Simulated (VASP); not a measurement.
Input of a VASP 6.6.1 run:

File INCAR:

```
SYSTEM = Al2Ru
PREC = Accurate ; ENCUT = 520
EDIFF = 1E-6 ; ISMEAR = -1
SIGMA = 0.15 ; LREAL = .FALSE.
LASPH = .TRUE. ; NELM = 60
ALGO = Fast ; ISIF = 2
LWAVE = .FALSE. ; LCHARG = .FALSE.
NBANDS = 17
```

The input KPOINTS:

```
Automatic mesh
0
G
  18 18 18
  0 0 0
```

The input POSCAR:

```
Al2Ru
1.0
   -1.5409426047      1.5409426047      4.1410071977
    1.5409426047     -1.5409426047      4.1410071977
    1.5409426047      1.5409426047     -4.1410071977
Al Ru
2 1
Direct
    0.6593859272      0.6593859272      0.0000000000
    0.3406140728      0.3406140728      0.0000000000
    0.0000000000      0.0000000000      0.0000000000
```

Potentials or basis: VASP PAW LDA potentials, release 64 (Al, Ru_pv).

Command:

```console
$ cat potpaw_LDA.64/Al/POTCAR potpaw_LDA.64/Ru_pv/POTCAR > POTCAR
$ mpirun -np 1 vasp_std > vasp.out
```

Task: Estimate the largest force.

Result: 0.017 eV/Å.

Task: What does it give for the pressure?

Result: 4.4 GPa.

Task: Predict the band gap on the k mesh.

Result: Zero (bands 10 and 11 overlap by 0.19 eV).

Forces on the atoms (eV/Å):
```
Al   0.000  0.000  0.017
Al   0.000  0.000 -0.017
Ru   0.000  0.000  0.000
```

Caveat: the cell stands under pressure.

Timing: the LDA single point behind this (3 atoms in its input) took 5.9 min (wall time) on one MPI rank of AMD EPYC 9R45 (Zen 5). The host was shared with other jobs.
